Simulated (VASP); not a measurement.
Wanted: the native input for a VASP 6.6.1 run.

- Task: relaxation of cell and atoms
- Functional: PBEsol
- Potentials or basis: VASP PAW PBE potentials, release 64 (Ti_sv, B)
- Cutoff: 500 eV
- k mesh: 11 × 11 × 11
- Occupations: fermi-dirac, width 0.05 eV
- Spin: no spin polarisation
- Dipole correction: no
- Further INCAR settings: ALGO = Normal; EDIFF = 1e-07; IBRION = 2; EDIFFG = -0.01; NSW = 80; ISIF = 3

The structure of TiB lies in POSCAR:

```
TiB
1.0
    0.0000000000      1.9650000000      1.9650000000
    1.9650000000      0.0000000000      1.9650000000
    1.9650000000      1.9650000000      0.0000000000
Ti B
1 1
Direct
    0.0000000000      0.0000000000      0.0000000000
    0.5000000000      0.5000000000      0.5000000000
```

These files were run (other wordings do the same):

INCAR

```
ALGO = Normal ; EDIFF = 1E-7
EDIFFG = -0.01 ; ENCUT = 500
GGA = PS ; GGA_COMPAT = F
IBRION = 2 ; ISIF = 3
ISMEAR = -1 ; LASPH = T
LCHARG = F ; LREAL = F
LWAVE = F ; NELM = 120
NELMIN = 4 ; NSW = 80
PREC = Accurate ; SIGMA = 0.05
```

KPOINTS

```
k-points
0
Gamma
  11 11 11
```

Potentials or basis: VASP PAW PBE potentials, release 64 (Ti_sv, B).

Launch:

```bash
$ cat potpaw_PBE.64/Ti_sv/POTCAR potpaw_PBE.64/B/POTCAR > POTCAR
$ mpirun -np 1 vasp_std > vasp.out
```

Results of the run:

- Relaxed volume: 11.28 Å³/atom
- Relaxed cell: a = 3.172 Å, b = 3.172 Å, c = 3.172 Å, α = 60.00°, β = 60.00°, γ = 60.00°
- Space group after relaxing (to 0.1 Å): Fm-3m (No. 225)
- Energy gained by relaxing: 1312.9 meV/atom
- Ionic steps: 5
- Pressure after relaxing: 0.0 GPa
- Band gap on the k mesh: zero (an odd number of electrons rules out a gap without spin polarisation)

Caveat: the volume moved by over 15 % at a fixed basis, so the end points are rough; the PAW data sets were made with another functional, which shifts forces and pressure a little; an odd number of electrons without spin polarisation forces a metal; a magnetic or distorted state may lie lower.

It took 76 s on 1 thread of Intel(R) Xeon(R) Processor (Emerald Rapids), with other jobs on the host, peak memory 0.13 GiB.
